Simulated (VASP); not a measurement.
A run of VASP 6.6.1:

The input INCAR:

```
PREC     = Accurate       # precision mode
ENCUT    = 420            # plane-wave cutoff, eV
EDIFF    = 1E-6           # SCF threshold, eV
ISMEAR   = 0              # smearing method
SIGMA    = 0.03           # smearing width, eV
LREAL    = F              # projectors in reciprocal space
LASPH    = T              # aspherical terms in the spheres
NELM     = 120            # most SCF steps
ALGO     = Normal         # electronic algorithm
ISIF     = 2              # what is computed and relaxed
LWAVE    = F              # write WAVECAR
LCHARG   = F              # write CHGCAR
LDIPOL   = T            
IDIPOL   = 3            
DIPOL    = 0.5 0.5 0.294
GGA      = PE             # functional
NBANDS   = 11             # bands
GGA_COMPAT= F            
NELMDL   = -8
```

File KPOINTS:

```
regular mesh
0
Gamma
  12 12 1
```

Contents of POSCAR:

```
BP
1.0
    3.2137291972      0.0000000000      0.0000000000
   -1.6068645986      2.7831711256      0.0000000000
    0.0000000000      0.0000000000     23.8000000000
B P
1 1
Direct
    0.3333333333      0.6666666667      0.2941176471
    0.6666666667      0.3333333333      0.2941176471
```

Potentials or basis: VASP PAW PBE potentials, release 64 (B, P).

The run is started by

```console
$ cat potpaw_PBE.64/B/POTCAR potpaw_PBE.64/P/POTCAR > POTCAR
$ mpirun -np 1 vasp_std > vasp.out
```

Hardware: 1 thread of Intel Xeon 8259CL (shared host).

Question: Estimate the wall time of this run.

Answer: It took 63 s on 1 thread of Intel Xeon 8259CL (shared host), peak memory 0.26 GiB. Counts: scf iterations 23, k points 19.
